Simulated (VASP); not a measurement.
# AgH8O4F in VASP: a series of runs, part 2 of 2

VASP 6.6.1. Earlier steps stand in the parts before.

### Step 3. Single point, PBE+D3(BJ)

Contents of INCAR:

```
  ALGO = Normal
  EDIFF = 1E-6
  ENCUT = 520
  GGA = PE
  GGA_COMPAT = False
  ISIF = 2
  ISMEAR = -1
  IVDW = 12
  LASPH = True
  LCHARG = True
  LELF = True
  LREAL = False
  LVHAR = True
  LWAVE = False
  NBANDS = 38
  NELM = 120
  PREC = Accurate
  SIGMA = 0.02
```

Contents of KPOINTS:

```
k-points
0
Gamma
  1 1 1
```

Contents of POSCAR:

```
AgH8O4F
1.0
    5.4737040000      0.0000000000      0.0000000000
    0.0000000000      5.4737040000      0.0000000000
    0.0000000000      0.0000000000      5.4737040000
O H Ag F
4 8 1 1
Direct
    0.6552418618      0.7325386977      0.2217328522
    0.6333005950      0.2938777837      0.7001840070
    0.3118181034      1.2157398354      0.0391690892
    0.9051823043     -0.0387306292      0.8938919605
    0.7008965045      0.5771046443      0.2877576135
    0.5203423495      0.7849163930      0.3202767267
    0.5465951392      0.3660957918      0.5683719836
    0.4976703161      0.2871181927      0.8308816114
    0.3056065874      1.3180288887      0.1878800900
    0.1439610180      1.1509573773      0.0312402717
    0.7966451967      0.0869246857      0.8085201538
    0.8065470840     -0.1260572366      1.0243337966
    0.0583334429      0.7293050556      0.6275640773
    0.3050402433      0.5167433241      0.3979389459
```

Potentials or basis: VASP PAW PBE potentials, release 64 (O, H, Ag, F).

The run is started by

```
$ cat potpaw_PBE.64/O/POTCAR potpaw_PBE.64/H/POTCAR potpaw_PBE.64/Ag/POTCAR potpaw_PBE.64/F/POTCAR > POTCAR
$ mpirun -np 1 vasp_gam > vasp.out
```

OUTCAR:

```text
EDIFF = 1E-6
   ENCUT = 520
   GGA = PE
   ISIF = 2
   ISMEAR = -1
   IVDW = 12
   LASPH = True
   LREAL = False
   NELM = 120
   PREC = Accurate
 IVDW          = 12

 ion  position               nearest neighbor table
   1  0.655  0.733  0.222-   5 0.96   6 0.96
   2  0.633  0.294  0.700-   7 0.95   8 1.03
   3  0.312  0.216  0.039-  10 0.99   9 0.99
   4  0.905  0.961  0.894-  12 1.01  11 1.02  13 2.11
   5  0.701  0.577  0.288-   1 0.96
   6  0.520  0.785  0.320-   1 0.96
   7  0.547  0.366  0.568-   2 0.95
   8  0.498  0.287  0.831-   2 1.03
   9  0.306  0.318  0.188-   3 0.99
  10  0.144  0.151  0.031-   3 0.99
  11  0.797  0.087  0.809-   4 1.02
  12  0.807  0.874  0.024-   4 1.01
  13  0.058  0.729  0.628-   4 2.11  14 2.18
  14  0.305  0.517  0.398-  13 2.18

  LATTYP: Found a simple cubic cell.
 ALAT       =     5.4737040000

  Lattice vectors:

 A1 = (   5.4737040000,   0.0000000000,   0.0000000000)
 A2 = (   0.0000000000,   5.4737040000,   0.0000000000)
 A3 = (   0.0000000000,   0.0000000000,   5.4737040000)

Analysis of symmetry for initial positions (statically):
=====================================================================
 Subroutine PRICEL returns:
 Original cell was already a primitive cell.

 Routine SETGRP: Setting up the symmetry group for a
 simple cubic supercell.

 Subroutine GETGRP returns: Found  1 space group operations
 (whereof  1 operations were pure point group operations)
 out of a pool of 48 trial point group operations.

The static configuration has the point symmetry C_1 .

Analysis of symmetry for dynamics (positions and initial velocities):
=====================================================================
 Subroutine PRICEL returns:
 Original cell was already a primitive cell.

 Routine SETGRP: Setting up the symmetry group for a
 simple cubic supercell.

 Subroutine GETGRP returns: Found  1 space group operations
 (whereof  1 operations were pure point group operations)
 out of a pool of 48 trial point group operations.

The dynamic configuration has the point symmetry C_1 .

 Subroutine INISYM returns: Found  1 space group operations
 (whereof  1 operations are pure point group operations),
 and found     1 'primitive' translations

----------------------------------------------------------------------------------------

                                     Primitive cell

  volume of cell :     164.0000

  direct lattice vectors                    reciprocal lattice vectors
     5.473704000  0.000000000  0.000000000     0.182691647  0.000000000  0.000000000
     0.000000000  5.473704000  0.000000000     0.000000000  0.182691647  0.000000000
     0.000000000  0.000000000  5.473704000     0.000000000  0.000000000  0.182691647

  length of vectors
     5.473704000  5.473704000  5.473704000     0.182691647  0.182691647  0.182691647

  position of ions in fractional coordinates (direct lattice)
     0.655241862  0.732538698  0.221732852
     0.633300595  0.293877784  0.700184007
[... 60 lines left out ...]
   number of dos      NEDOS =    301   number of ions     NIONS =     14
   total plane-waves  NPLWV =  74088
   dimension x,y,z NGX =    42 NGY =   42 NGZ =   42
   dimension x,y,z NGXF=    84 NGYF=   84 NGZF=   84
   ions per type =               4   8   1   1
   NGX,Y,Z   is equivalent  to a cutoff of  12.76, 12.76, 12.76 a.u.
   NGXF,Y,Z  is equivalent  to a cutoff of  25.51, 25.51, 25.51 a.u.
 SYSTEM =  unknown system
   PREC   = accura    normal or accurate (medium, high low for compatibility)
   ISTART =      0    job   : 0-new  1-cont  2-samecut
   ICHARG =      2    charge: 1-file 2-atom 10-const
   ISPIN  =      1    spin polarized calculation?
   LNONCOLLINEAR =      F non collinear calculations
   LSORBIT =      F    spin-orbit coupling
   LASPH  =      T    aspherical Exc in radial PAW
   ENCUT  =  520.0 eV  38.22 Ry    6.18 a.u.  10.18 10.18 10.18*2*pi/ulx,y,z
   NELM   =    120;   NELMIN=  2; NELMDL= -5     # of ELM steps
   EDIFF  = 0.1E-05   stopping-criterion for ELM
   LREAL  =      F    real-space projection
   EDIFFG = 0.1E-04   stopping-criterion for IOM
   NSW    =      0    number of steps for IOM
   IBRION =     -1    ionic relax: 0-MD 1-quasi-New 2-CG
   NFREE  =      0    steps in history (QN), initial steepest desc. (CG)
   ISIF   =      2    stress and relaxation
   ISYM   =      2    0-nonsym 1-usesym 2-fastsym
   POTIM  = 0.5000    time-step for ionic-motion
   TEBEG  =    0.0;   TEEND  =   0.0 temperature during run
   PSTRESS=    0.0 pullay stress
   NELECT =      50.0000    total number of electrons
   NUPDOWN=      -1.0000    fix difference up-down
   EMIN   =  10.00;   EMAX   =-10.00  energy-range for DOS
   EFERMI =   0.00;   METHOD = LEGACY
   ISMEAR =    -1;   SIGMA  =   0.02  broadening in eV -4-tet -1-fermi 0-gaus
   EFERMI_NEDOS =   21; number of points for ismear=-14 and -15
   IALGO  =     38    algorithm
   IMIX   =      4    mixing-type and parameters
     AMIX     =   0.40;   BMIX     =  1.00
     AMIX_MAG =   1.60;   BMIX_MAG =  1.00
  volume/ion in A,a.u.               =      11.71        79.05
  Fermi-wavevector in a.u.,A,eV,Ry     =   1.101836  2.082168 16.518044  1.214042
  Thomas-Fermi vector in A             =   2.238269
   LORBIT       =      0    0 simple, 1 ext, 2 COOP (PROOUT), +10 PAW based schemes
   GGA     = PE    functional components
   LHFCALC =     F    Hartree Fock is set to
   AEXX    =    0.0000 exact exchange contribution
   IVDW    =    12    specifies the selected vdW correction
   LEPSILON=     F    determine dielectric tensor
   LRPA    =     F    only Hartree local field effects (RPA)
 non-spin polarized calculation
  energy-cutoff  :      520.00
  volume of cell :      164.00
 maximum number of plane-waves:      2193
 NGX is ok and might be reduce to    42

 number of electron      50.0000004 magnetization

 Free energy of the ion-electron system (eV)
  ---------------------------------------------------
  ext. energy  EPLUGINS =         0.00000000
  ---------------------------------------------------
  free energy    TOTEN  =       -64.59445120 eV

  energy without entropy =      -64.59445120  energy(sigma->0) =      -64.59445120

 E-fermi :  -1.9449     XC(G=0):  -7.1627

 val. band max:       -2.4812341321   @ k =   0.0000   0.0000   0.0000
 cond. band min:       0.7642926212   @ k =   0.0000   0.0000   0.0000
 fundamental gap:      3.2455267533
 Fermi energy:        -1.9448603301

 k-point     1 :       0.0000    0.0000    0.0000
  band No.  band energies     occupation
      1     -23.1449      2.00000
      2     -22.0790      2.00000
      3     -21.5627      2.00000
      4     -20.9119      2.00000
      5     -20.6482      2.00000
      6      -9.9987      2.00000
[... 29 lines left out ...]
     36       9.4456      0.00000
     37       9.8601      0.00000
 [bands above 37 left out]

------------------------ aborting loop because EDIFF is reached ----------------------------------------

 Edisp (eV)   -0.68844

 E8    (eV) :    -0.1819

  FORCE on cell =-STRESS in cart. coord.  units (eV):
  Direction    XX          YY          ZZ          XY          YZ          ZX
  --------------------------------------------------------------------------------------
  -------------------------------------------------------------------------------------
  Total       0.02427     0.78207     1.12649     0.72655    -0.57554     0.37104
  in kB       0.23710     7.64030    11.00507     7.09795    -5.62270     3.62484
  external pressure =        6.29 kB  Pullay stress =        0.00 kB

 VOLUME and BASIS-vectors are now :
 -----------------------------------------------------------------------------
  energy-cutoff  :      520.00
  volume of cell :      164.00
      direct lattice vectors                 reciprocal lattice vectors
     5.473704000  0.000000000  0.000000000     0.182691647  0.000000000  0.000000000
     0.000000000  5.473704000  0.000000000     0.000000000  0.182691647  0.000000000
     0.000000000  0.000000000  5.473704000     0.000000000  0.000000000  0.182691647

 POSITION                                       TOTAL-FORCE (eV/Angst)
 -----------------------------------------------------------------------------------
      3.58660      4.00970      1.21370         1.296759      0.793181     -0.737593
      3.46650      1.60860      3.83260         0.203636     -0.402111      1.820173
      1.70680      1.18090      0.21440        -0.403616     -0.159509      0.470455
      4.95470      5.26170      4.89290        -0.348591      0.300522      0.018264
      3.83650      3.15890      1.57510         0.112372     -0.615992      0.075530
      2.84820      4.29640      1.75310        -0.812190      0.071638      0.206097
      2.99190      2.00390      3.11110        -0.882764      0.542489     -1.348383
      2.72410      1.57160      4.54800         0.478867     -0.149529     -0.357435
      1.67280      1.74080      1.02840         0.184531      0.498129      0.090521
      0.78800      0.82630      0.17100         0.305266     -0.329067     -0.651132
      4.36060      0.47580      4.42560         0.107050     -0.267088     -0.008310
      4.41480      4.78370      0.13320        -0.036075      0.079250     -0.262889
      0.31930      3.99200      3.43510         0.578731     -0.530261     -0.178815
      1.66970      2.82850      2.17820        -0.783977      0.168349      0.863515
 -----------------------------------------------------------------------------------
    total drift:                                0.000840     -0.000261     -0.000022

  FREE ENERGIE OF THE ION-ELECTRON SYSTEM (eV)
  ---------------------------------------------------
  free  energy   TOTEN  =       -65.2828873796 eV

  energy  without entropy=      -65.2828873796  energy(sigma->0) =      -65.28288738
```

Wall time 25 s (1 thread of Intel Xeon 8481C, shared host); peak memory 0.25 GiB.

What came out:

```yaml
Free_energy: -65.2829 eV
Pressure: 0.6 GPa
Largest_force: 1.875 eV/Å
Dispersion_energy_per_atom: -0.049 eV
```

Forces on the atoms (eV/Å):
```
O    1.297  0.793 -0.738
O    0.204 -0.402  1.820
O   -0.404 -0.160  0.470
O   -0.349  0.301  0.018
H    0.112 -0.616  0.076
H   -0.812  0.072  0.206
H   -0.883  0.542 -1.348
H    0.479 -0.150 -0.357
H    0.185  0.498  0.091
H    0.305 -0.329 -0.651
H    0.107 -0.267 -0.008
H   -0.036  0.079 -0.263
Ag   0.579 -0.530 -0.179
F   -0.784  0.168  0.864
```

Levels at points of the mesh, in eV from the Fermi level:
| k point | band 22 | band 23 | band 24 | band 25 | band 26 | band 27 | band 28 | band 29 |
| --- | --- | --- | --- | --- | --- | --- | --- | --- |
| (0.00, 0.00, 0.00) | -1.26 | -1.14 | -1.01 | -0.54 | 2.71 | 6.54 | 6.87 | 7.39 |

Caveat: the k points lie up to 1.15 Å⁻¹ apart, too coarse for converged energies, forces and pressures; the atoms stand as in a frame of molecular dynamics.
